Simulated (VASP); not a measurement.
Set up this calculation in VASP 6.6.1, as the native input.

- Task: single point
- Functional: PBE
- Potentials or basis: VASP PAW PBE potentials, release 64 (Li_sv, H)
- Cutoff: 750 eV
- k mesh: 8 × 8 × 8
- Occupations: gaussian, width 0.1 eV
- Spin: no spin polarisation
- Dipole correction: no
- Further INCAR settings: ALGO = Normal; EDIFF = 1e-06; NBANDS = 9

The structure of LiH lies in POSCAR:

```
LiH
1.0
    0.0000000000      2.0367500000      2.0367500000
    2.0367500000      0.0000000000      2.0367500000
    2.0367500000      2.0367500000      0.0000000000
Li H
1 1
Direct
    0.0000000000      0.0000000000      0.0000000000
    0.5000000000      0.5000000000      0.5000000000
```

One way to write it, as run:

INCAR

```
PREC     = Accurate       # precision mode
ENCUT    = 750            # plane-wave cutoff, eV
EDIFF    = 1E-6           # SCF threshold, eV
ISMEAR   = 0              # smearing method
SIGMA    = 0.1            # smearing width, eV
LREAL    = False          # projectors in reciprocal space
LASPH    = True           # aspherical terms in the spheres
NELM     = 120            # most SCF steps
ALGO     = Normal         # electronic algorithm
ISIF     = 2              # what is computed and relaxed
LWAVE    = False          # write WAVECAR
LCHARG   = False          # write CHGCAR
GGA      = PE             # functional
NBANDS   = 9              # bands
GGA_COMPAT= False
```

KPOINTS

```
Automatic mesh
0
Gamma
  8 8 8
```

Potentials or basis: VASP PAW PBE potentials, release 64 (Li_sv, H).

Command:

```console
$ cat potpaw_PBE.64/Li_sv/POTCAR potpaw_PBE.64/H/POTCAR > POTCAR
$ mpirun -np 1 vasp_std > vasp.out
```

Results of the run:

```json
{
 "Pressure": "-1.8 GPa",
 "Band gap on the k mesh": "3.01 eV"
}
```

Wall time 7.7 s on 1 thread of Intel Xeon 8481C, on a shared host, peak memory 0.15 GiB.
